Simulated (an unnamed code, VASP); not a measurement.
**GaAs in VASP and in the unnamed code**

```xyz
2
Lattice="-0.0226 2.8354 2.8580 2.8354 -0.0226 2.8580 2.8127 2.8127 0.0000" Properties=species:S:1:pos:R:3 pbc="T T T"
Ga    0.0000    0.0000   -0.0060
As    1.4064    1.4064    1.4350
```

Change from the starting cell: strained cell.

Alike in both runs: functional PBEsol; k mesh 10 × 10 × 10; occupations gaussian, width 0.02 eV; no spin polarisation.

The unnamed code relaxed the structure, and its values are those at the end. VASP's run is a single point on that final structure, the one shown.

|  | VASP | unnamed code |
| --- | --- | --- |
| version | VASP 6.6.1 | unnamed code |
| potentials or method | VASP PAW PBE potentials, release 64 (Ga_d, As) | scalar-relativistic, plane waves, PAW |
| plane-wave cutoff (eV) | 500 | 600 |
| valence electrons in the cell | 18 | 28 |

|  | VASP | unnamed code | unnamed code less VASP |
| --- | --- | --- | --- |
| gap on the k mesh at the Fermi level (eV) | 0.25 | 0.24 | -0.009 |
| least direct gap on the mesh (eV) | 0.25 | 0.24 | -0.009 |
| pressure (GPa) | -0.8 | -0.9 | -0.13 |

VASP's potentials were made for PBE, not for PBEsol, and the unnamed code warns of the same on its side. VASP's potentials hold 18 valence electrons a cell and the unnamed code's 28, so a difference there can come from the potentials and not from the codes. The unnamed code's warnings: stress scf threshold loose.

Run times:

- unnamed code: 43 s of wall time on 4 threads of an Arm Neoverse N1, started by `dft run input.yaml --threads 4 --pin off --max-ram 10240MiB --backend cpu --events-out ev --progress --plain --runs-dir out`.

Each time is that of a single run on a shared host, so it is rough. The unnamed code's time covers its whole relaxation, of 4 steps. The unnamed code was a development build.
